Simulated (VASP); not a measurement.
Write the native input for VASP 6.6.1 that does the following.

```
Task                   : single point
Functional             : PBEsol
Potentials or basis    : VASP PAW PBE potentials, release 64 (Ho)
Cutoff                 : 690 eV
k mesh                 : 10 × 10 × 10
Occupations            : fermi-dirac, width 0.136057 eV
Spin                   : no spin polarisation
Dipole correction      : no
Second try             : not_converged
Further INCAR settings : ALGO = All; EDIFF = 1e-06; NBANDS = 16
```

The structure of Ho lies in POSCAR:

```
Ho
1.0
    3.1540637901      0.0000000000      0.0000000000
    0.0000000000      3.1540637901      0.0000000000
    0.0000000000      0.0000000000      3.1540637901
Ho
1
Direct
    0.0000000000      0.0000000000      0.0000000000
```

This isn't the form of Ho at room conditions, which is hcp.

These files were run (other wordings do the same):

INCAR

```
SYSTEM = Ho
ALGO = All
EDIFF = 1E-6
ENCUT = 690
GGA = PS
GGA_COMPAT = .False.
ISEARCH = 1
ISIF = 2
ISMEAR = -1
KPAR = 4
LASPH = .True.
LCHARG = .False.
LMAXMIX = 6
LREAL = .False.
LWAVE = .False.
NBANDS = 16
NELM = 300
PREC = Accurate
SIGMA = 0.13605693000000002
```

KPOINTS

```
k-points
0
Gamma
  10 10 10
  0 0 0
```

Potentials or basis: VASP PAW PBE potentials, release 64 (Ho).

The run is started by

```sh
$ cat potpaw_PBE.64/Ho/POTCAR > POTCAR
$ mpirun -np 4 vasp_std > vasp.out
```

Results of the run:

```yaml
Pressure: -0.2 GPa
Band_gap_on_the_k_mesh: zero (an odd number of electrons rules out a gap without spin polarisation)
```

Caveat: the PAW data sets were made with another functional, which shifts forces and pressure a little; spin-orbit coupling is left out, which moves the levels of the heavy elements; semilocal functionals describe open f shells poorly, which spoils levels, moments and volumes.

Run time: 32 s on 4 MPI ranks on Intel(R) Xeon(R) 6975P-C (Granite Rapids), with other jobs on the host, peak memory 0.21 GiB a rank.
